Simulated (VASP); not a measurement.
# Ga2SnSe (Amm2) in VASP: single point with PBE

Aim: the single point of Ga2SnSe with PBE.

Everything below comes from runs of VASP 6.6.1. Logs are shortened: lines on timing, memory, paths and dates and some standing lists are left out, and cuts for length are marked.

**1. The cell of the first run**

The structure is orthorhombic, space group Amm2 (No. 38). The conventional cell has a = 3.617 Å, b = 3.690 Å, c = 13.775 Å, α = 90.00°, β = 90.00°, γ = 90.00°. Ga (site symmetry mm2) has 4 Se at 2.77 Å and 6 Ga at 2.78 to 3.69 Å and 1 Sn at 3.19 Å within 3.7 Å. Within 3.8 Å of Ga (site symmetry mm2) lie 6 Ga at 2.78 to 3.69 Å and 4 Sn at 3.03 Å and 3 Se at 3.61 to 3.79 Å. Sn (site symmetry mm2) has 7 Ga at 3.03 to 4.13 Å and 4 Se at 3.39 Å and 4 Sn at 3.62 to 3.69 Å within 4.2 Å. Se (site symmetry mm2) has 7 Ga at 2.77 to 3.79 Å and 4 Sn at 3.39 Å and 4 Se at 3.62 to 3.69 Å within 3.8 Å.

The cell was generated, and may not be a known phase.

**2. Single point, PBE**

Contents of INCAR:

```
PREC = Accurate
ENCUT = 500
EDIFF = 1E-6
ISMEAR = 0
SIGMA = 0.15
LREAL = F
LASPH = T
NELM = 120
ALGO = Normal
ISIF = 2
LWAVE = F
LCHARG = F
GGA = PE
NBANDS = 31
GGA_COMPAT = F
```

Contents of KPOINTS:

```
regular mesh
0
Gamma
  4 4 4
```

Contents of POSCAR:

```
Ga2SnSe
1.0
    3.6174793780      0.0000000000      0.0000000000
    0.0000000000      1.8449971180      6.8875792431
    0.0000000000     -1.8449971180      6.8875792431
Ga Sn Se
2 1 1
Direct
    0.5000000000      0.5885172122      0.5885172122
    0.0000000000      0.4355019657      0.4355019657
    0.5000000000      0.8199435014      0.8199435014
    0.0000000000      0.1607013107      0.1607013107
```

Potentials or basis: VASP PAW PBE potentials, release 64 (Ga_d, Sn_d, Se).

Started as:

```bash
cat potpaw_PBE.64/Ga_d/POTCAR potpaw_PBE.64/Sn_d/POTCAR potpaw_PBE.64/Se/POTCAR > POTCAR
mpirun -np 1 vasp_std > vasp.out
```

OUTCAR:

```text
PREC = Accurate
   ENCUT = 500
   EDIFF = 1E-6
   ISMEAR = 0
   LREAL = F
   LASPH = T
   NELM = 120
   ISIF = 2
   GGA = PE

 ion  position               nearest neighbor table
   1  0.500  0.589  0.589-   4 2.77   4 2.77   4 2.77   4 2.77   2 2.78   2 2.78   3 3.19
   2  0.000  0.436  0.436-   1 2.78   1 2.78   3 3.03   3 3.03   3 3.03   3 3.03
   3  0.500  0.820  0.820-   2 3.03   2 3.03   2 3.03   2 3.03   1 3.19
   4  0.000  0.161  0.161-   1 2.77   1 2.77   1 2.77   1 2.77

  LATTYP: Found a base centered orthorhombic cell.
 ALAT       =     3.6899942360
 B/A-ratio  =     3.7331111122
 C/A-ratio  =     0.9803482463

  Lattice vectors:

 A1 = (   0.0000000000,   1.8449971180,  -6.8875792431)
 A2 = (   0.0000000000,   1.8449971180,   6.8875792431)
 A3 = (   3.6174793780,   0.0000000000,   0.0000000000)

Analysis of symmetry for initial positions (statically):
=====================================================================
 Subroutine PRICEL returns:
 Original cell was already a primitive cell.

 Routine SETGRP: Setting up the symmetry group for a
 base centered orthorhombic supercell.

 Subroutine GETGRP returns: Found  4 space group operations
 (whereof  4 operations were pure point group operations)
 out of a pool of  8 trial point group operations.

The static configuration has the point symmetry C_2v.

Analysis of symmetry for dynamics (positions and initial velocities):
=====================================================================
 Subroutine PRICEL returns:
 Original cell was already a primitive cell.

 Routine SETGRP: Setting up the symmetry group for a
 base centered orthorhombic supercell.

 Subroutine GETGRP returns: Found  4 space group operations
 (whereof  4 operations were pure point group operations)
 out of a pool of  8 trial point group operations.

The dynamic configuration has the point symmetry C_2v.

 Subroutine INISYM returns: Found  4 space group operations
 (whereof  4 operations are pure point group operations),
 and found     1 'primitive' translations

----------------------------------------------------------------------------------------

                                     Primitive cell

  volume of cell :      91.9387

[... 83 lines left out ...]
   LNONCOLLINEAR =      F non collinear calculations
   LSORBIT =      F    spin-orbit coupling
   LASPH  =      T    aspherical Exc in radial PAW
   ENCUT  =  500.0 eV  36.75 Ry    6.06 a.u.   6.60 13.00 13.00*2*pi/ulx,y,z
   NELM   =    120;   NELMIN=  2; NELMDL= -5     # of ELM steps
   EDIFF  = 0.1E-05   stopping-criterion for ELM
   LREAL  =      F    real-space projection
   EDIFFG = 0.1E-04   stopping-criterion for IOM
   NSW    =      0    number of steps for IOM
   IBRION =     -1    ionic relax: 0-MD 1-quasi-New 2-CG
   NFREE  =      0    steps in history (QN), initial steepest desc. (CG)
   ISIF   =      2    stress and relaxation
   ISYM   =      2    0-nonsym 1-usesym 2-fastsym
   POTIM  = 0.5000    time-step for ionic-motion
   TEBEG  =    0.0;   TEEND  =   0.0 temperature during run
   PSTRESS=    0.0 pullay stress
   NELECT =      46.0000    total number of electrons
   NUPDOWN=      -1.0000    fix difference up-down
   EMIN   =  10.00;   EMAX   =-10.00  energy-range for DOS
   EFERMI =   0.00;   METHOD = LEGACY
   ISMEAR =     0;   SIGMA  =   0.15  broadening in eV -4-tet -1-fermi 0-gaus
   EFERMI_NEDOS =   21; number of points for ismear=-14 and -15
   IALGO  =     38    algorithm
   IMIX   =      4    mixing-type and parameters
     AMIX     =   0.40;   BMIX     =  1.00
     AMIX_MAG =   1.60;   BMIX_MAG =  1.00
  volume/ion in A,a.u.               =      22.98       155.11
  Fermi-wavevector in a.u.,A,eV,Ry     =   1.299655  2.455991 22.981633  1.689102
  Thomas-Fermi vector in A             =   2.430904
   LORBIT       =      0    0 simple, 1 ext, 2 COOP (PROOUT), +10 PAW based schemes
   GGA     = PE    functional components
   LHFCALC =     F    Hartree Fock is set to
   AEXX    =    0.0000 exact exchange contribution
   IVDW    =     0    specifies the selected vdW correction
   LEPSILON=     F    determine dielectric tensor
   LRPA    =     F    only Hartree local field effects (RPA)
 non-spin polarized calculation
 Gauss-broadening in eV      SIGMA  =   0.15
  energy-cutoff  :      500.00
  volume of cell :       91.94
 maximum number of plane-waves:      2355
 NGX is ok and might be reduce to    28
   NGX = 13   NGY = 25   NGZ = 25

 number of electron      46.0000002 magnetization

 Free energy of the ion-electron system (eV)
  ---------------------------------------------------
  ext. energy  EPLUGINS =         0.00000000
  ---------------------------------------------------
  free energy    TOTEN  =       -13.31431842 eV

  energy without entropy =      -13.29111822  energy(sigma->0) =      -13.30271832

 E-fermi :   5.4584     XC(G=0): -10.2527

 val. band max:        5.4240021416   @ k =   0.2500   0.0000   0.0000
 cond. band min:       5.4634793746   @ k =   0.5000   0.2500   0.2500
 fundamental gap:      0.0394772330
 Fermi energy:         5.4584363474

 k-point     1 :       0.0000    0.0000    0.0000
  band No.  band energies     occupation
      1     -16.0389      2.00000
      2     -16.0254      2.00000
      3     -15.9977      2.00000
      4     -15.9960      2.00000
      5     -15.9670      2.00000
      6      -9.3859      2.00000
[... 703 lines left out ...]
     30      10.5077      0.00000
     31      12.3949      0.00000

------------------------ aborting loop because EDIFF is reached ----------------------------------------

  FORCE on cell =-STRESS in cart. coord.  units (eV):
  Direction    XX          YY          ZZ          XY          YZ          ZX
  --------------------------------------------------------------------------------------
  -------------------------------------------------------------------------------------
  Total        0.1091097     -0.0898763      0.2276490      0.0000000      0.0000000      0.0000000
  in kB        1.9014097     -1.5662375      3.9671442      0.0000000      0.0000000      0.0000000
  external PRESSURE =       1.4341055 kB  Pullay stress =       0.0000000 kB

 VOLUME and BASIS-vectors are now :
 -----------------------------------------------------------------------------
  energy-cutoff  :      500.00
  volume of cell :       91.94
      direct lattice vectors                 reciprocal lattice vectors
     3.617479378  0.000000000  0.000000000     0.276435577  0.000000000  0.000000000
     0.000000000  1.844997118  6.887579243     0.000000000  0.271003133  0.072594446
     0.000000000 -1.844997118  6.887579243     0.000000000 -0.271003133  0.072594446

 POSITION                                       TOTAL-FORCE (eV/Angst)
 -----------------------------------------------------------------------------------
      1.80874      0.00000      8.10692         0.000000      0.000000      0.025352
      0.00000      0.00000      5.99911         0.000000      0.000000     -0.044451
      1.80874      0.00000     11.29485         0.000000      0.000000      0.007471
      0.00000      0.00000      2.21369         0.000000      0.000000      0.011628
 -----------------------------------------------------------------------------------
    total drift:                                0.000000      0.000000     -0.000599

  FREE ENERGIE OF THE ION-ELECTRON SYSTEM (eV)
  ---------------------------------------------------
  free  energy   TOTEN  =       -13.3143184178 eV

  energy  without entropy=      -13.2911182176  energy(sigma->0) =      -13.30271832
```

OSZICAR:

```text
N       E                     dE             d eps       ncg     rms          rms(c)
DAV:   1     0.378972766618E+03    0.37897E+03   -0.21864E+04  1366   0.232E+03
DAV:   2     0.403649952560E+02   -0.33861E+03   -0.32678E+03  1323   0.552E+02
DAV:   3    -0.111958771074E+02   -0.51561E+02   -0.50146E+02  1527   0.164E+02
DAV:   4    -0.134207156136E+02   -0.22248E+01   -0.22168E+01  1544   0.368E+01
DAV:   5    -0.134831899922E+02   -0.62474E-01   -0.62466E-01  1598   0.632E+00    0.371E+00
DAV:   6    -0.133221948660E+02    0.16100E+00   -0.37165E-01  1736   0.700E+00    0.212E+00
DAV:   7    -0.133146165354E+02    0.75783E-02   -0.10566E-01  1573   0.271E+00    0.795E-01
DAV:   8    -0.133143333702E+02    0.28317E-03   -0.20439E-02  1520   0.219E+00    0.178E-01
DAV:   9    -0.133142052497E+02    0.12812E-03   -0.30185E-03  1652   0.188E+00    0.538E-02
DAV:  10    -0.133142993191E+02   -0.94069E-04   -0.89478E-04  1678   0.256E-01    0.425E-02
DAV:  11    -0.133143163183E+02   -0.16999E-04   -0.79848E-05  1557   0.662E-02    0.128E-02
DAV:  12    -0.133143184192E+02   -0.21009E-05   -0.98230E-06  1518   0.688E-02    0.328E-03
DAV:  13    -0.133143184178E+02    0.14206E-08   -0.21634E-06  1207   0.150E-02
   1 F= -.13314318E+02 E0= -.13302718E+02  d E =-.232002E-01
```

stdout:

```text
POSCAR found type information on POSCAR GaSnSe
 POSCAR found :  3 types and       4 ions
 scaLAPACK will be used
 LDA part: xc-table for (Slater+PW92), standard interpolation
 POSCAR, INCAR and KPOINTS ok, starting setup
 FFT: planning ... GRIDC
 FFT: planning ... GRID_SOFT
 FFT: planning ... GRID
 WAVECAR not read
 entering main loop
```

It took 2.6 min on 1 thread of Intel Xeon (Emerald Rapids), shared host; peak memory 0.3 GiB.

Results:

```
Free energy            : -13.3143 eV
Pressure               : 0.1 GPa
Largest force          : 0.044 eV/Å
Band gap on the k mesh : zero (bands 23 and 24 overlap by 3.50 eV)
```

Forces in eV/Å, atoms in the order of the input:
```
Ga   0.000  0.000  0.025
Ga   0.000  0.000 -0.044
Sn   0.000  0.000  0.007
Se   0.000  0.000  0.012
```

Stress tensor (GPa, compression positive):
```
 0.19  0.00  0.00
 0.00 -0.16  0.00
 0.00  0.00  0.40
```

Caveat: the k points lie up to 0.44 Å⁻¹ apart, too coarse for converged energies and pressures of a metal; spin-orbit coupling is left out, which moves the levels of the heavy elements.

The gap in the log of VASP goes by the Fermi energy; the results here count the filled bands.